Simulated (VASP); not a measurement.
# As in VASP: single point with revPBE+D3(BJ)

Aim: the single point of As with revPBE+D3(BJ).

Program: VASP 6.6.1. These are calculated values, not measurements. Logs are shortened: lines on timing, memory, paths and dates and some standing lists are left out, and cuts for length are marked.

## (1) The cell of the first run

The cell holds a slab with vacuum, 8 atoms: a = 7.051 Å, b = 7.051 Å, c = 20.280 Å, α = 90.00°, β = 90.00°, γ = 120.00°.

## (2) Single point, revPBE+D3(BJ)

The input, INCAR:

```
PREC     = Accurate       # precision mode
ENCUT    = 400            # plane-wave cutoff, eV
EDIFF    = 1E-6           # SCF threshold, eV
ISMEAR   = 0              # smearing method
SIGMA    = 0.04           # smearing width, eV
LREAL    = False          # projectors in reciprocal space
LASPH    = True           # aspherical terms in the spheres
NELM     = 120            # most SCF steps
ALGO     = Normal         # electronic algorithm
ISIF     = 2              # what is computed and relaxed
LWAVE    = False          # write WAVECAR
LCHARG   = False          # write CHGCAR
LDIPOL   = True         
IDIPOL   = 3            
DIPOL    = 0.5 0.5 0.591
GGA      = RE             # functional
IVDW     = 12             # dispersion correction
NBANDS   = 30             # bands
GGA_COMPAT= False        
NELMDL   = -8
```

The input, KPOINTS:

```
regular mesh
0
Gamma
  6 6 1
```

The input, POSCAR:

```
As
1.0
    0.0000000000      7.0512634704      0.0000000000
   -6.1065732942     -3.5256317352      0.0000000000
    0.0000000000      0.0000000000     20.2800000000
As
8
Direct
    0.1666666667      0.3333333333      0.5573379682
    0.1638341308      0.8330723710      0.5573369399
    0.6656348767      0.3341654011      0.5534686502
    0.6664608725      0.8359186994      0.5573119865
    0.3369097830      0.1692807081      0.6259182096
    0.3323703238      0.6674681285      0.6265527233
    0.8304302104      0.1702052863      0.6259060624
    0.8295569089      0.6628768018      0.6259338506
```

Potentials or basis: VASP PAW PBE potentials, release 64 (As).

Run with:

```
$ cat potpaw_PBE.64/As/POTCAR > POTCAR
$ mpirun -np 1 vasp_std > vasp.out
```

OUTCAR:

```text
PREC = Accurate
   ENCUT = 400
   EDIFF = 1E-6
   ISMEAR = 0
   LREAL = False
   LASPH = True
   NELM = 120
   ISIF = 2
   GGA = RE
   IVDW = 12
   NELMDL = -8
 IVDW          = 12

 ion  position               nearest neighbor table
   1  0.167  0.333  0.557-   5 2.47   6 2.48   7 2.48
   2  0.164  0.833  0.557-   8 2.47   6 2.48   5 2.48
   3  0.666  0.334  0.553-   5 2.49   7 2.49   8 2.49
   4  0.666  0.836  0.557-   7 2.47   6 2.48   8 2.48
   5  0.337  0.169  0.626-   1 2.47   2 2.48   3 2.49
   6  0.332  0.667  0.627-   1 2.48   2 2.48   4 2.48
   7  0.830  0.170  0.626-   4 2.47   1 2.48   3 2.49
   8  0.830  0.663  0.626-   2 2.47   4 2.48   3 2.49

  LATTYP: Found a hexagonal cell.
 ALAT       =     7.0512634704
 C/A-ratio  =     2.8760803061

  Lattice vectors:

 A1 = (   0.0000000000,   7.0512634704,   0.0000000000)
 A2 = (  -6.1065732942,  -3.5256317352,   0.0000000000)
 A3 = (   0.0000000000,   0.0000000000,  20.2800000000)

Analysis of symmetry for initial positions (statically):
=====================================================================
 Subroutine PRICEL returns:
 Original cell was already a primitive cell.

 Routine SETGRP: Setting up the symmetry group for a
 hexagonal supercell.

 Subroutine GETGRP returns: Found  1 space group operations
 (whereof  1 operations were pure point group operations)
 out of a pool of 24 trial point group operations.

The static configuration has the point symmetry C_1 .

Analysis of symmetry for dynamics (positions and initial velocities):
=====================================================================
 Subroutine PRICEL returns:
 Original cell was already a primitive cell.

 Routine SETGRP: Setting up the symmetry group for a
 hexagonal supercell.

 Subroutine GETGRP returns: Found  1 space group operations
 (whereof  1 operations were pure point group operations)
 out of a pool of 24 trial point group operations.

The dynamic configuration has the point symmetry C_1 .

 Subroutine INISYM returns: Found  1 space group operations
 (whereof  1 operations are pure point group operations),
 and found     1 'primitive' translations

----------------------------------------------------------------------------------------

                                     Primitive cell

  volume of cell :     873.2377

  direct lattice vectors                    reciprocal lattice vectors
     0.000000000  7.051263470  0.000000000    -0.081878981  0.141818556  0.000000000
    -6.106573294 -3.525631735  0.000000000    -0.163757962  0.000000000  0.000000000
     0.000000000  0.000000000 20.280000000     0.000000000  0.000000000  0.049309665

  length of vectors
     7.051263470  7.051263470 20.280000000     0.163757962  0.163757962  0.049309665

  position of ions in fractional coordinates (direct lattice)
     0.166666667  0.333333333  0.557337968
     0.163834131  0.833072371  0.557336940
     0.665634877  0.334165401  0.553468650
     0.666460872  0.835918699  0.557311986
     0.336909783  0.169280708  0.625918210
     0.332370324  0.667468128  0.626552723
     0.830430210  0.170205286  0.625906062
     0.829556909  0.662876802  0.625933851

  ion indices of the primitive-cell ions
   primitive index   ion index
                 1           1
                 2           2
                 3           3
                 4           4
                 5           5
                 6           6
                 7           7
                 8           8

----------------------------------------------------------------------------------------

 KPOINTS: regular mesh

Automatic generation of k-mesh.
 Grid dimensions read from file:
 generate k-points for:    6    6    1

 Generating k-lattice:

  Cartesian coordinates                     Fractional coordinates (reciprocal lattice)
    -0.013646497  0.023636426  0.000000000     0.166666667  0.000000000  0.000000000
    -0.027292994  0.000000000  0.000000000     0.000000000  0.166666667  0.000000000
     0.000000000  0.000000000  0.049309665     0.000000000  0.000000000  1.000000000

  Length of vectors
     0.027292994  0.027292994  0.049309665

  Shift w.r.t. Gamma in fractional coordinates (k-lattice)
     0.000000000  0.000000000  0.000000000

 Subroutine IBZKPT returns following result:
 ===========================================

 Found     20 irreducible k-points:

 Following reciprocal coordinates:
            Coordinates               Weight
  0.000000  0.000000  0.000000      1.000000
  0.166667 -0.000000  0.000000      2.000000
  0.000000  0.166667  0.000000      2.000000
 -0.166667  0.166667  0.000000      2.000000
  0.333333 -0.000000  0.000000      2.000000
  0.000000  0.333333  0.000000      2.000000
[... 12 lines left out ...]
  0.500000 -0.166667  0.000000      2.000000
  0.333333  0.333333  0.000000      2.000000
   k-points           NKPTS =     20   k-points in BZ     NKDIM =     20   number of bands    NBANDS=     30
   number of dos      NEDOS =    301   number of ions     NIONS =      8
   total plane-waves  NPLWV = 322560
   dimension x,y,z NGX =    48 NGY =   48 NGZ =  140
   dimension x,y,z NGXF=    96 NGYF=   96 NGZF=  280
   ions per type =               8
   NGX,Y,Z   is equivalent  to a cutoff of  11.32, 11.32, 11.48 a.u.
   NGXF,Y,Z  is equivalent  to a cutoff of  22.63, 22.63, 22.95 a.u.
 SYSTEM =  unknown system
   PREC   = accura    normal or accurate (medium, high low for compatibility)
   ISTART =      0    job   : 0-new  1-cont  2-samecut
   ICHARG =      2    charge: 1-file 2-atom 10-const
   ISPIN  =      1    spin polarized calculation?
   LNONCOLLINEAR =      F non collinear calculations
   LSORBIT =      F    spin-orbit coupling
   LASPH  =      T    aspherical Exc in radial PAW
   ENCUT  =  400.0 eV  29.40 Ry    5.42 a.u.  11.50 11.50 33.07*2*pi/ulx,y,z
   NELM   =    120;   NELMIN=  2; NELMDL= -8     # of ELM steps
   EDIFF  = 0.1E-05   stopping-criterion for ELM
   LREAL  =      F    real-space projection
   EDIFFG = 0.1E-04   stopping-criterion for IOM
   NSW    =      0    number of steps for IOM
   IBRION =     -1    ionic relax: 0-MD 1-quasi-New 2-CG
   NFREE  =      0    steps in history (QN), initial steepest desc. (CG)
   ISIF   =      2    stress and relaxation
   ISYM   =      2    0-nonsym 1-usesym 2-fastsym
   POTIM  = 0.5000    time-step for ionic-motion
   TEBEG  =    0.0;   TEEND  =   0.0 temperature during run
   PSTRESS=    0.0 pullay stress
   NELECT =      40.0000    total number of electrons
   NUPDOWN=      -1.0000    fix difference up-down
   EMIN   =  10.00;   EMAX   =-10.00  energy-range for DOS
   EFERMI =   0.00;   METHOD = LEGACY
   ISMEAR =     0;   SIGMA  =   0.04  broadening in eV -4-tet -1-fermi 0-gaus
   EFERMI_NEDOS =   21; number of points for ismear=-14 and -15
   IALGO  =     38    algorithm
   IMIX   =      4    mixing-type and parameters
     AMIX     =   0.40;   BMIX     =  1.00
     AMIX_MAG =   1.60;   BMIX_MAG =  1.00
  volume/ion in A,a.u.               =     109.15       736.61
  Fermi-wavevector in a.u.,A,eV,Ry     =   0.585757  1.106920  4.668309  0.343111
  Thomas-Fermi vector in A             =   1.631971
   LORBIT       =      0    0 simple, 1 ext, 2 COOP (PROOUT), +10 PAW based schemes
   GGA     = RE    functional components
   LHFCALC =     F    Hartree Fock is set to
   AEXX    =    0.0000 exact exchange contribution
   IVDW    =    12    specifies the selected vdW correction
   LEPSILON=     F    determine dielectric tensor
   LRPA    =     F    only Hartree local field effects (RPA)
 non-spin polarized calculation
 Gauss-broadening in eV      SIGMA  =   0.04
  energy-cutoff  :      400.00
  volume of cell :      873.24
 maximum number of plane-waves:     15896
 NGX is ok and might be reduce to    48

 dipolmoment           0.000000      0.000000      0.000092 electrons x Angstroem

 number of electron      40.0000005 magnetization

 dipolmoment           0.000000      0.000000     -0.000124 electrons x Angstroem

 Free energy of the ion-electron system (eV)
  ---------------------------------------------------
  ext. energy  EPLUGINS =         0.00000000
  ---------------------------------------------------
  free energy    TOTEN  =       -35.19054550 eV

  energy without entropy =      -35.19054550  energy(sigma->0) =      -35.19054550

 E-fermi :  -2.8957     XC(G=0):  -2.6144

 val. band max:       -3.0789236244   @ k =   0.0000   0.0000   0.0000
 cond. band min:      -1.6407205247   @ k =   0.0000   0.3333   0.0000
 fundamental gap:      1.4382030997
 Fermi energy:        -2.8957286855

 k-point     1 :       0.0000    0.0000    0.0000
  band No.  band energies     occupation
      1     -17.0491      2.00000
      2     -14.4329      2.00000
      3     -14.4327      2.00000
      4     -14.4311      2.00000
      5     -12.4476      2.00000
      6     -12.4473      2.00000
[... 22 lines left out ...]
     29       0.4311      0.00000
     30       1.3147      0.00000

 k-point     2 :       0.1667   -0.0000    0.0000
  band No.  band energies     occupation
      1     -16.9511      2.00000
      2     -14.8459      2.00000
      3     -14.4884      2.00000
      4     -14.4750      2.00000
      5     -12.3279      2.00000
      6     -12.3137      2.00000
[... 22 lines left out ...]
     29       0.6522      0.00000
     30       1.0837      0.00000

 k-point     3 :       0.0000    0.1667    0.0000
  band No.  band energies     occupation
      1     -16.9511      2.00000
      2     -14.8460      2.00000
      3     -14.4884      2.00000
      4     -14.4749      2.00000
      5     -12.3280      2.00000
      6     -12.3138      2.00000
[... 550 lines left out ...]
     29       1.1619      0.00000
     30       1.5088      0.00000

 k-point    20 :       0.3333    0.3333    0.0000
  band No.  band energies     occupation
      1     -15.9181      2.00000
      2     -15.9003      2.00000
      3     -15.8920      2.00000
      4     -13.2568      2.00000
      5     -13.2566      2.00000
      6     -10.8511      2.00000
[... 22 lines left out ...]
     29       1.3368      0.00000
     30       1.6501      0.00000

------------------------ aborting loop because EDIFF is reached ----------------------------------------

 vacuum level on the upper side and lower side of the slab       (xc-potential included)        -0.109        -0.112

 Edisp (eV)   -3.54463

 E8    (eV) :    -2.5452

  FORCE on cell =-STRESS in cart. coord.  units (eV):
  Direction    XX          YY          ZZ          XY          YZ          ZX
  --------------------------------------------------------------------------------------
  -------------------------------------------------------------------------------------
  Total       2.32379     2.32441     0.53597     0.00011     0.00006     0.00068
  in kB       4.26358     4.26472     0.98338     0.00019     0.00011     0.00126
  external pressure =        3.17 kB  Pullay stress =        0.00 kB

 VOLUME and BASIS-vectors are now :
 -----------------------------------------------------------------------------
  energy-cutoff  :      400.00
  volume of cell :      873.24
      direct lattice vectors                 reciprocal lattice vectors
     0.000000000  7.051263470  0.000000000    -0.081878981  0.141818556  0.000000000
    -6.106573294 -3.525631735  0.000000000    -0.163757962  0.000000000  0.000000000
     0.000000000  0.000000000 20.280000000     0.000000000  0.000000000  0.049309665

 POSITION                                       TOTAL-FORCE (eV/Angst)
 -----------------------------------------------------------------------------------
     -2.03552      0.00000     11.30281        -0.030573     -0.060292     -0.175834
     -5.08722     -1.78187     11.30279        -0.036830      0.056460     -0.174858
     -2.04061      3.51542     11.22434        -0.000081      0.000399      0.110598
     -5.10460      1.75225     11.30229         0.066972      0.003374     -0.173293
     -1.03373      1.77882     12.69362         0.038058      0.023478      0.089716
     -4.07594     -0.00962     12.70649         0.000046     -0.000235      0.147099
     -1.03937      5.25550     12.69337        -0.039260      0.021528      0.089243
     -4.04791      3.51236     12.69394         0.001668     -0.044712      0.087329
 -----------------------------------------------------------------------------------
    total drift:                                0.000168      0.000289     -0.000589

  FREE ENERGIE OF THE ION-ELECTRON SYSTEM (eV)
  ---------------------------------------------------
  free  energy   TOTEN  =       -38.7351756587 eV

  energy  without entropy=      -38.7351756587  energy(sigma->0) =      -38.73517566

 vacuum level on the upper side and lower side of the slab         1.836         1.834
```

It took 19 min on 1 thread of Oxide Virtual Turin-like, shared host; peak memory 0.79 GiB.

What came out:

```
Free energy                : -38.7352 eV
Largest force              : 0.188 eV/Å
Band gap on the k mesh     : 1.44 eV
Dispersion energy per atom : -0.443 eV
```

Forces on the atoms (eV/Å):
```
As  -0.031 -0.060 -0.176
As  -0.037  0.056 -0.175
As   0.000  0.000  0.111
As   0.067  0.003 -0.173
As   0.038  0.023  0.090
As   0.000  0.000  0.147
As  -0.039  0.022  0.089
As   0.002 -0.045  0.087
```

Levels at points of the mesh, in eV from the valence-band top:
| k point | band 16 | band 17 | band 18 | band 19 | band 20 | band 21 | band 22 | band 23 | band 24 | band 25 |
| --- | --- | --- | --- | --- | --- | --- | --- | --- | --- | --- |
| (0.00, 0.00, 0.00) | -1.92 | -1.92 | -0.98 | 0.00 | 0.00 | 1.85 | 1.85 | 1.94 | 2.20 | 2.79 |
| (0.50, 0.00, 0.00) | -1.32 | -1.25 | -1.23 | -0.80 | -0.70 | 1.60 | 1.62 | 2.34 | 2.35 | 3.26 |
| (0.00, 0.50, 0.00) | -1.32 | -1.25 | -1.23 | -0.80 | -0.70 | 1.60 | 1.62 | 2.34 | 2.35 | 3.26 |
| (0.50, 0.50, 0.00) | -1.32 | -1.25 | -1.23 | -0.80 | -0.70 | 1.60 | 1.62 | 2.34 | 2.35 | 3.26 |

Caveat: the PAW data sets were made with another functional, which shifts forces and pressure a little.
